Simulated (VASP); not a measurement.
BN, 4 atoms in the cell. Symmetry: P6_3/mmc, No. 194, hexagonal system. Conventional cell: a = 2.498 Å, b = 2.498 Å, c = 6.636 Å, α = 90.00°, β = 90.00°, γ = 120.00°. B (site symmetry -6m2) has 3 N at 1.44 Å within 1.9 Å. N (site symmetry -6m2) has 3 B at 1.44 Å within 1.9 Å. 

- Program: VASP 6.6.1
- Task: dielectric tensor
- Functional: PBE
- Potentials or basis: VASP PAW PBE potentials, release 64 (B, N)
- Cutoff: 520 eV
- k mesh: 13 × 13 × 4
- Occupations: gaussian, width 0.01 eV
- Spin: no spin polarisation
- Dipole correction: no
- Further INCAR settings: ALGO = Normal; EDIFF = 1e-08

Potentials or basis: VASP PAW PBE potentials, release 64 (B, N).

Command:

```bash
$ cat potpaw_PBE.64/B/POTCAR potpaw_PBE.64/N/POTCAR > POTCAR
$ mpirun -np 1 vasp_std > vasp.out
```

Hardware: 1 thread of AMD EPYC 7R13 Processor (Zen 3) (shared host).

Problem. How long does it take, and how much memory?

Solution. Run time: 4.3 min on 1 thread of AMD EPYC 7R13 Processor (Zen 3), with other jobs on the host, peak memory 0.25 GiB. Counts: scf iterations 107, k points 63.
